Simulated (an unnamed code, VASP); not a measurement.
# Cs2Au in VASP and in the unnamed code

```
CELL_PARAMETERS angstrom
-2.20678 2.20678 5.41351
2.20678 -2.20678 5.41351
2.20678 2.20678 -5.41351
ATOMIC_POSITIONS crystal
Cs 0.66500 0.66500 0.00000
Cs 0.33500 0.33500 0.00000
Au 0.00000 0.00000 0.00000
```

Alike in both runs: task relaxation of cell and atoms; functional PBE; k mesh 6 × 6 × 6; occupations gaussian, width 0.1 eV; no spin polarisation.

|  | VASP | unnamed code |
| --- | --- | --- |
| version | VASP 6.6.1 | unnamed code |
| potentials or method | VASP PAW PBE potentials, release 64 (Cs_sv, Au_sv_GW) | scalar-relativistic, plane waves, PAW |
| plane-wave cutoff (eV) | 540 | 420 |
| valence electrons in the cell | 37 | 37 |

```csv
,VASP,unnamed code,unnamed code less VASP
"gap on the k mesh at the Fermi level, each at its own relaxed structure (eV)",none,none,-
relaxed volume (Å³/atom),53.36,60.42,+7.061
relaxed length of the cell vector where the two differ most in proportion (Å),8.256,9.363,+1.1068
```

A gap of «none» marks a metal or a gap that the smearing closes. One of these differences is far larger than is usual between the two programs; its cause wasn't traced.

Neither program's run includes spin-orbit coupling. Noted on VASP's run: the volume moved by over 15 %.

Time and hardware:

- unnamed code: 145 s of wall time on 1 thread of an Arm Neoverse V1, started by `dft run input.yaml --threads 1 --pin off --max-ram 2560MiB --backend cpu --events-out ev --progress --plain --runs-dir out`.

Each run was timed once on a shared host, so it is rough. The unnamed code's time covers its whole relaxation, of 21 steps. The unnamed code was a development build.
